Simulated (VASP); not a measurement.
Runs of VASP 6.6.1 on TePb. The structure is that of space group P6_3/mmc (No. 194), or close to it. The cells are those of the table. 

```tsv
level	cell	gap on the mesh (eV)	pressure (GPa)
r2SCAN	a = 5.443, b = 5.443, c = 6.509 Å, angles 90.0, 90.0, 120.0°, 4 atoms	(b)	(a)
PBE	a = 5.498, b = 5.498, c = 6.575 Å, angles 90.0, 90.0, 120.0°, 4 atoms	1.13	0.5
PBE	a = 5.530, b = 5.530, c = 6.621 Å, angles 90.0, 90.0, 120.0°, 4 atoms	1.14	0.0
r2SCAN	a = 5.498, b = 5.498, c = 6.575 Å, angles 90.0, 90.0, 120.0°, 4 atoms	1.38	0.0
PBE	a = 5.638, b = 5.638, c = 6.750 Å, angles 90.0, 90.0, 120.0°, 4 atoms	1.19	-1.5
PBE	a = 5.585, b = 5.585, c = 6.686 Å, angles 90.0, 90.0, 120.0°, 4 atoms	1.17	-0.8
r2SCAN	a = 5.386, b = 5.386, c = 6.441 Å, angles 90.0, 90.0, 120.0°, 4 atoms	1.23	(c)
PBE	a = 5.417, b = 5.417, c = 6.485 Å, angles 90.0, 90.0, 120.0°, 4 atoms	1.06	2.0
PBE	a = 5.474, b = 5.474, c = 6.554 Å, angles 90.0, 90.0, 120.0°, 4 atoms	(d)	0.9
```

Alike in all rows: task single point; potentials or basis VASP PAW PBE potentials, release 64 (Pb_d, Te); no spin polarisation; k mesh 6 × 6 × 4; cutoff (eV) 520; smearing gaussian 0.01 eV.

Question: Fill in the values left out.

Answer: (a) 1.0; (b) 1.33; (c) 2.2; (d) 1.11.

Caveats: the structure was generated, so it needn't be the stable form of TePb; spin-orbit coupling is left out, which moves the levels of the heavy elements; the PAW data sets were made with another functional, which shifts forces and pressure a little (at least some runs).

A k mesh can miss the band edges, and the runs leave out spin-orbit coupling on Pb, Te.

Wall time of the runs with 4 atoms in the input: PBE single point (6 runs), 49 to 77 s each; r2SCAN single point (3 runs), 2.7 to 3.7 min each. They ran on one MPI rank of Intel Xeon Platinum 8488C (Sapphire Rapids). Launch command: `mpirun -np 1 vasp_std > vasp.out`. The times give a sense of scale, and aren't a controlled comparison. The hosts were shared, so the times are rough.
